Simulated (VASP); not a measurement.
Cr:

```
Cr
1.0
     2.88400    0.00000    0.00000
     0.00000    2.88400    0.00000
     0.00000    0.00000    2.88400
Cr
2
Direct
  0.00000 0.00000 0.00000
  0.50000 0.50000 0.50000
```

```yaml
Program: VASP 6.6.1
Task: relaxation of volume and atoms at fixed shape
Functional: PBE
Potentials_or_basis: VASP PAW PBE potentials, release 64 (Cr_pv)
Cutoff: 600 eV
k_mesh: 18 × 18 × 18
Occupations: methfessel-paxton, width 0.1 eV
Spin: no spin polarisation
```

At the start: pressure -9.5 GPa; volume 11.99 Å³/atom.

Task: Where does the relaxation end?

Result: Over 6 steps the energy falls by 14.4 meV/atom and the volume is 11.53 Å³/atom (-3.9 %); space group Im-3m (No. 229, to 0.05 Å).

The path:
| step | energy change (eV) | largest force (eV/Å) | pressure (GPa) | volume (Å³) |
| --- | --- | --- | --- | --- |
| 1 | 0.0000 | 0.0000 | -9.49 | 23.99 |
| 2 | 0.0525 | 0.0000 | 19.18 | 21.60 |
| 3 | -0.0289 | 0.0000 | -0.33 | 23.06 |
| 4 | -0.0289 | 0.0000 | 0.24 | 23.04 |
| 5 | -0.0288 | 0.0000 | -0.61 | 23.09 |
| 6 | -0.0289 | 0.0000 | 0.08 | 23.05 |

Final structure:
```xyz
2
Lattice="2.8460 0.0000 0.0000 0.0000 2.8460 0.0000 0.0000 0.0000 2.8460" Properties=species:S:1:pos:R:3 pbc="T T T"
Cr    0.0000    0.0000    0.0000
Cr    1.4230    1.4230    1.4230
```

Caveat: the run has no spin polarisation.

Timing: the PBE cell relaxation behind this (2 atoms in its input) took 80 s of wall time on one MPI rank of Intel Xeon 6975P-C (Granite Rapids). Command: `mpirun -np 1 vasp_std > vasp.out`. The host was shared, so the time is rough.
